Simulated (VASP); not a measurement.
Input of a VASP 6.6.1 run:

File INCAR:

```
PREC = Accurate ; ENCUT = 520
EDIFF = 1E-6 ; ISMEAR = 0
SIGMA = 0.01 ; LREAL = F
LASPH = T ; NELM = 80
ALGO = Normal ; ISIF = 2
LWAVE = F ; LCHARG = T
GGA = PE ; LELF = T
LVHAR = T ; NBANDS = 26
```

File KPOINTS:

```
regular mesh
0
Gamma
  8 8 6
```

File POSCAR:

```
AgCl
1.0
    1.8631407385     -5.5559579322      0.0000000000
    1.8631407385      5.5559579322      0.0000000000
    0.0000000000      0.0000000000      3.9420485534
Ag Cl
2 2
Direct
    0.3957763087      0.6042236913      0.7500000000
    0.6042236913      0.3957763087      0.2500000000
    0.8659209901      0.1340790099      0.2500000000
    0.1340790099      0.8659209901      0.7500000000
```

Potentials or basis: VASP PAW PBE potentials, release 64 (Ag, Cl).

Command:

```console
$ cat potpaw_PBE.64/Ag/POTCAR potpaw_PBE.64/Cl/POTCAR > POTCAR
$ mpirun -np 1 vasp_std > vasp.out
```

What does it give for the band gap on the k mesh?

0.45 eV (least direct gap 1.97 eV).

Estimate the largest force.

0.013 eV/Å.

Stress tensor (GPa, compression positive):
```
1.60 0.00 0.00
0.00 1.64 0.00
0.00 0.00 1.44
```

Caveat: semilocal functionals underestimate gaps, and a narrow one can read as zero. A k mesh can miss the band edges.

The PBE single point behind this (4 atoms in its input) took 3.2 min of wall time on one MPI rank of Intel Xeon Platinum 8488C (Sapphire Rapids). The host was shared with other jobs, which can slow a run.
